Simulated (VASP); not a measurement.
# OsI3 (P6/mmm) in VASP: single point with PBE

Aim: the single point of OsI3 with PBE.

All numbers are computed with VASP 6.6.1; they aren't measurements. Logs are shortened: lines on timing, memory, paths and dates and some standing lists are left out, and cuts for length are marked.

## 1. The cell of the first run

The structure is hexagonal, space group P6/mmm (No. 191). The conventional cell has a = 5.443 Å, b = 5.443 Å, c = 5.744 Å, α = 90.00°, β = 90.00°, γ = 120.00°. Within 3.8 Å of Os (site symmetry 6/mmm) lie 8 I at 2.87 to 3.14 Å. Within 3.8 Å of I (site symmetry 6/mmm) lie 2 Os at 2.87 Å. I (site symmetry -6m2) has 9 I at 3.14 to 4.26 Å and 3 Os at 3.14 Å within 4.3 Å.

## 2. Single point, PBE, collinear spin

INCAR reads:

```
PREC = Accurate ; ENCUT = 600
EDIFF = 1E-6 ; ISMEAR = 0
SIGMA = 0.1 ; LREAL = False
LASPH = True ; NELM = 200
ALGO = Normal ; ISIF = 2
LWAVE = False ; LCHARG = False
ISPIN = 2 ; MAGMOM = 1 0 0 0
LORBIT = 11 ; LMAXMIX = 4
GGA = PE ; NBANDS = 26
GGA_COMPAT = False
```

KPOINTS reads:

```
Automatic mesh
0
Gamma
  6 6 4
```

POSCAR reads:

```
OsI3
1.0
    5.4429750824      0.0000000000      0.0000000000
   -2.7214875412      4.7137546936      0.0000000000
    0.0000000000      0.0000000000      5.7444953761
Os I
1 3
Direct
    0.0000000000      0.0000000000      0.0000000000
    0.0000000000      0.0000000000      0.5000000000
    0.3333333333      0.6666666667      0.0000000000
    0.6666666667      0.3333333333      0.0000000000
```

Potentials or basis: VASP PAW PBE potentials, release 64 (Os, I).

Launch:

```bash
> cat potpaw_PBE.64/Os/POTCAR potpaw_PBE.64/I/POTCAR > POTCAR
> mpirun -np 1 vasp_std > vasp.out
```

OUTCAR:

```text
PREC = Accurate
   ENCUT = 600
   EDIFF = 1E-6
   ISMEAR = 0
   LREAL = False
   LASPH = True
   NELM = 200
   ISIF = 2
   ISPIN = 2
   LORBIT = 11
   GGA = PE

 ion  position               nearest neighbor table
   1  0.000  0.000  0.000-   2 2.87   2 2.87   4 3.14   3 3.14   4 3.14   3 3.14   4 3.14   3 3.14

   2  0.000  0.000  0.500-   1 2.87   1 2.87
   3  0.333  0.667  0.000-   1 3.14   4 3.14   4 3.14   1 3.14   1 3.14   4 3.14
   4  0.667  0.333  0.000-   3 3.14   1 3.14   3 3.14   1 3.14   1 3.14   3 3.14

  LATTYP: Found a hexagonal cell.
 ALAT       =     5.4429750824
 C/A-ratio  =     1.0553962289

  Lattice vectors:

 A1 = (   5.4429750824,   0.0000000000,   0.0000000000)
 A2 = (  -2.7214875412,   4.7137546936,   0.0000000000)
 A3 = (   0.0000000000,   0.0000000000,   5.7444953761)

Analysis of symmetry for initial positions (statically):
=====================================================================
 Subroutine PRICEL returns:
 Original cell was already a primitive cell.

 Routine SETGRP: Setting up the symmetry group for a
 hexagonal supercell.

 Subroutine GETGRP returns: Found 24 space group operations
 (whereof 24 operations were pure point group operations)
 out of a pool of 24 trial point group operations.

The static configuration has the point symmetry D_6h.

Analysis of symmetry for dynamics (positions and initial velocities):
=====================================================================
 Subroutine PRICEL returns:
 Original cell was already a primitive cell.

 Routine SETGRP: Setting up the symmetry group for a
 hexagonal supercell.

 Subroutine GETGRP returns: Found 24 space group operations
 (whereof 24 operations were pure point group operations)
 out of a pool of 24 trial point group operations.

The dynamic configuration has the point symmetry D_6h.

Analysis of structural, dynamic, and magnetic symmetry:
=====================================================================
 Subroutine PRICEL returns:
 Original cell was already a primitive cell.

 Routine SETGRP: Setting up the symmetry group for a
 hexagonal supercell.

 Subroutine GETGRP returns: Found 24 space group operations
 (whereof 24 operations were pure point group operations)
 out of a pool of 24 trial point group operations.

The overall configuration has the point symmetry D_6h.

 Subroutine INISYM returns: Found 24 space group operations
 (whereof 24 operations are pure point group operations),
 and found     1 'primitive' translations

----------------------------------------------------------------------------------------

                                     Primitive cell

  volume of cell :     147.3857

  direct lattice vectors                    reciprocal lattice vectors
     5.442975082  0.000000000  0.000000000     0.183723053  0.106072554  0.000000000
    -2.721487541  4.713754694  0.000000000     0.000000000  0.212145108  0.000000000
     0.000000000  0.000000000  5.744495376     0.000000000  0.000000000  0.174079694

  length of vectors
     5.442975082  5.442975082  5.744495376     0.212145108  0.212145108  0.174079694

  position of ions in fractional coordinates (direct lattice)
     0.000000000  0.000000000  0.000000000
     0.000000000  0.000000000  0.500000000
     0.333333333  0.666666667  0.000000000
     0.666666667  0.333333333  0.000000000

  ion indices of the primitive-cell ions
   primitive index   ion index
                 1           1
                 2           2
                 3           3
                 4           4

----------------------------------------------------------------------------------------

 KPOINTS: Automatic mesh

Automatic generation of k-mesh.
 Grid dimensions read from file:
 generate k-points for:    6    6    4

 Generating k-lattice:

  Cartesian coordinates                     Fractional coordinates (reciprocal lattice)
     0.030620509  0.017678759  0.000000000     0.166666667  0.000000000  0.000000000
     0.000000000  0.035357518  0.000000000     0.000000000  0.166666667  0.000000000
     0.000000000  0.000000000  0.043519924     0.000000000  0.000000000  0.250000000

  Length of vectors
     0.035357518  0.035357518  0.043519924

  Shift w.r.t. Gamma in fractional coordinates (k-lattice)
     0.000000000  0.000000000  0.000000000

 Subroutine IBZKPT returns following result:
 ===========================================

 Found     21 irreducible k-points:

 Following reciprocal coordinates:
            Coordinates               Weight
  0.000000  0.000000  0.000000      1.000000
  0.166667 -0.000000  0.000000      6.000000
  0.333333  0.000000  0.000000      6.000000
  0.500000  0.000000  0.000000      3.000000
  0.166667  0.166667  0.000000      6.000000
  0.333333  0.166667  0.000000     12.000000
[... 13 lines left out ...]
  0.333333  0.166667  0.500000     12.000000
  0.333333  0.333333  0.500000      2.000000
   k-points           NKPTS =     21   k-points in BZ     NKDIM =     21   number of bands    NBANDS=     26
   number of dos      NEDOS =    301   number of ions     NIONS =      4
   total plane-waves  NPLWV = 110592
   dimension x,y,z NGX =    48 NGY =   48 NGZ =   48
   dimension x,y,z NGXF=    96 NGYF=   96 NGZF=   96
   ions per type =               1   3
   NGX,Y,Z   is equivalent  to a cutoff of  14.66, 14.66, 13.89 a.u.
   NGXF,Y,Z  is equivalent  to a cutoff of  29.32, 29.32, 27.78 a.u.
 SYSTEM =  unknown system
   PREC   = accura    normal or accurate (medium, high low for compatibility)
   ISTART =      0    job   : 0-new  1-cont  2-samecut
   ICHARG =      2    charge: 1-file 2-atom 10-const
   ISPIN  =      2    spin polarized calculation?
   LNONCOLLINEAR =      F non collinear calculations
   LSORBIT =      F    spin-orbit coupling
   LASPH  =      T    aspherical Exc in radial PAW
   ENCUT  =  600.0 eV  44.10 Ry    6.64 a.u.  10.87 10.87 11.47*2*pi/ulx,y,z
   NELM   =    200;   NELMIN=  2; NELMDL= -5     # of ELM steps
   EDIFF  = 0.1E-05   stopping-criterion for ELM
   LREAL  =      F    real-space projection
   EDIFFG = 0.1E-04   stopping-criterion for IOM
   NSW    =      0    number of steps for IOM
   IBRION =     -1    ionic relax: 0-MD 1-quasi-New 2-CG
   NFREE  =      0    steps in history (QN), initial steepest desc. (CG)
   ISIF   =      2    stress and relaxation
   ISYM   =      2    0-nonsym 1-usesym 2-fastsym
   POTIM  = 0.5000    time-step for ionic-motion
   TEBEG  =    0.0;   TEEND  =   0.0 temperature during run
   PSTRESS=    0.0 pullay stress
   NELECT =      29.0000    total number of electrons
   NUPDOWN=      -1.0000    fix difference up-down
   EMIN   =  10.00;   EMAX   =-10.00  energy-range for DOS
   EFERMI =   0.00;   METHOD = LEGACY
   ISMEAR =     0;   SIGMA  =   0.10  broadening in eV -4-tet -1-fermi 0-gaus
   EFERMI_NEDOS =   21; number of points for ismear=-14 and -15
   IALGO  =     38    algorithm
   IMIX   =      4    mixing-type and parameters
     AMIX     =   0.40;   BMIX     =  1.00
     AMIX_MAG =   1.60;   BMIX_MAG =  1.00
  volume/ion in A,a.u.               =      36.85       248.65
  Fermi-wavevector in a.u.,A,eV,Ry     =   0.952187  1.799373 12.335870  0.906661
  Thomas-Fermi vector in A             =   2.080727
   LORBIT       =     11    0 simple, 1 ext, 2 COOP (PROOUT), +10 PAW based schemes
   GGA     = PE    functional components
   LHFCALC =     F    Hartree Fock is set to
   AEXX    =    0.0000 exact exchange contribution
   IVDW    =     0    specifies the selected vdW correction
   LEPSILON=     F    determine dielectric tensor
   LRPA    =     F    only Hartree local field effects (RPA)
 spin polarized calculation
 Gauss-broadening in eV      SIGMA  =   0.10
  energy-cutoff  :      600.00
  volume of cell :      147.39
 maximum number of plane-waves:      4944
 NGX is ok and might be reduce to    48

 number of electron      28.9999999 magnetization       1.6510038

 Free energy of the ion-electron system (eV)
  ---------------------------------------------------
  ext. energy  EPLUGINS =         0.00000000
  ---------------------------------------------------
  free energy    TOTEN  =       -12.06741708 eV

  energy without entropy =      -12.03809138  energy(sigma->0) =      -12.05275423

 E-fermi :   3.5387     XC(G=0):  -8.4731

 val. band max:        3.5220799265   @ k =   0.1667   0.1667   0.2500
 cond. band min:       3.5408664575   @ k =   0.1667  -0.0000   0.2500
 fundamental gap:      0.0187865310
 Fermi energy:         3.5386887407

 spin component 1

 k-point     1 :       0.0000    0.0000    0.0000
  band No.  band energies     occupation
      1     -10.9259      1.00000
      2      -8.8457      1.00000
      3      -8.3165      1.00000
      4      -2.0132      1.00000
      5      -2.0132      1.00000
      6      -0.6871      1.00000
[... 18 lines left out ...]
     25      11.3909      0.00000
     26      11.8170      0.00000
[... 556 lines left out ...]
      3      -8.7289      1.00000
      4      -3.2014      1.00000
      5      -0.9658      1.00000
      6      -0.1554      1.00000
[... 18 lines left out ...]
     25      11.8628      0.00000
     26      11.8628      0.00000
 Fermi energy:         3.5386887407

 spin component 2

 k-point     1 :       0.0000    0.0000    0.0000
  band No.  band energies     occupation
      1     -10.9304      1.00000
      2      -8.7302      1.00000
      3      -8.3450      1.00000
      4      -1.8989      1.00000
      5      -1.8989      1.00000
      6      -0.6677      1.00000
[... 18 lines left out ...]
     25      11.6041      0.00000
     26      11.9869      0.00000
[... 557 lines left out ...]
      4      -3.0907      1.00000
      5      -0.7712      1.00000
      6       0.0410      1.00000
[... 18 lines left out ...]
     25      11.9744      0.00000
     26      11.9744      0.00000

------------------------ aborting loop because EDIFF is reached ----------------------------------------

  FORCE on cell =-STRESS in cart. coord.  units (eV):
  Direction    XX          YY          ZZ          XY          YZ          ZX
  --------------------------------------------------------------------------------------
  -------------------------------------------------------------------------------------
  Total       -1.9301842     -1.9301842     -4.9871406      0.0000000      0.0000000     -0.0000000
  in kB      -20.9823504    -20.9823504    -54.2134427      0.0000000      0.0000000     -0.0000000
  external PRESSURE =     -32.0593812 kB  Pullay stress =       0.0000000 kB

 VOLUME and BASIS-vectors are now :
 -----------------------------------------------------------------------------
  energy-cutoff  :      600.00
  volume of cell :      147.39
      direct lattice vectors                 reciprocal lattice vectors
     5.442975082  0.000000000  0.000000000     0.183723053  0.106072554  0.000000000
    -2.721487541  4.713754694  0.000000000     0.000000000  0.212145108  0.000000000
     0.000000000  0.000000000  5.744495376     0.000000000  0.000000000  0.174079694

 POSITION                                       TOTAL-FORCE (eV/Angst)
 -----------------------------------------------------------------------------------
      0.00000      0.00000      0.00000         0.000000      0.000000      0.000000
      0.00000      0.00000      2.87225         0.000000      0.000000      0.000000
     -0.00000      3.14250      0.00000         0.000000      0.000000     -0.000000
      2.72149      1.57125      0.00000        -0.000000      0.000000      0.000000
 -----------------------------------------------------------------------------------
    total drift:                               -0.000000      0.000000      0.000000

  FREE ENERGIE OF THE ION-ELECTRON SYSTEM (eV)
  ---------------------------------------------------
  free  energy   TOTEN  =       -12.0674170832 eV

  energy  without entropy=      -12.0380913770  energy(sigma->0) =      -12.05275423

 total charge

# of ion       s       p       d       tot
------------------------------------------
    1        0.411   0.226   5.906   6.543
    2        1.512   2.692   0.032   4.236
    3        1.557   2.587   0.050   4.194
    4        1.557   2.587   0.050   4.194
--------------------------------------------------
tot          5.038   8.092   6.037  19.167

 magnetization (x)

# of ion       s       p       d       tot
------------------------------------------
    1        0.058   0.006   1.359   1.423
    2        0.005   0.113  -0.000   0.117
    3        0.005  -0.028   0.001  -0.022
    4        0.005  -0.028   0.001  -0.022
--------------------------------------------------
tot          0.072   0.064   1.361   1.497
```

It took 3.9 min on 1 thread of Intel Xeon 8481C, shared host; peak memory 0.48 GiB.

Results:

| Quantity | Value |
| --- | --- |
| Free energy | -12.0674 eV |
| Pressure | -3.2 GPa |
| Net moment | 1.65 μB per cell |
| Site moments | Os +1.42; I +0.12, -0.02 (each value once) μB |
| Valence electrons inside the program's atomic spheres | Os 6.54; I 4.24, 4.19 (each value once) |

Levels at points of the mesh, in eV from the Fermi level:
Spin up:
| k point | band 13 | band 14 | band 15 | band 16 | band 17 | band 18 |
| --- | --- | --- | --- | --- | --- | --- |
| (0.00, 0.00, 0.00) | -1.06 | -1.04 | -1.04 | -0.19 | -0.15 | -0.15 |
| (0.50, 0.00, 0.00) | -1.42 | -1.32 | -0.84 | -0.81 | 1.57 | 1.58 |
| (0.00, 0.00, 0.50) | -0.82 | -0.30 | -0.30 | -0.14 | -0.14 | 4.33 |
| (0.50, 0.00, 0.50) | -1.29 | -0.46 | -0.33 | 0.90 | 1.58 | 4.57 |
Spin down:
| k point | band 10 | band 11 | band 12 | band 13 | band 14 | band 15 | band 16 | band 17 |
| --- | --- | --- | --- | --- | --- | --- | --- | --- |
| (0.00, 0.00, 0.00) | -1.20 | -0.93 | -0.93 | -0.71 | -0.71 | -0.39 | 0.33 | 0.68 |
| (0.50, 0.00, 0.00) | -1.89 | -1.55 | -1.32 | -0.77 | -0.55 | -0.24 | 0.01 | 1.95 |
| (0.00, 0.00, 0.50) | -2.14 | -2.14 | -1.30 | -0.15 | 0.45 | 0.45 | 0.68 | 0.68 |
| (0.50, 0.00, 0.50) | -2.27 | -1.52 | -1.12 | -0.55 | 0.39 | 0.42 | 1.39 | 1.95 |

Caveat: the cell stands under tension; spin-orbit coupling is left out, which moves the levels of the heavy elements.
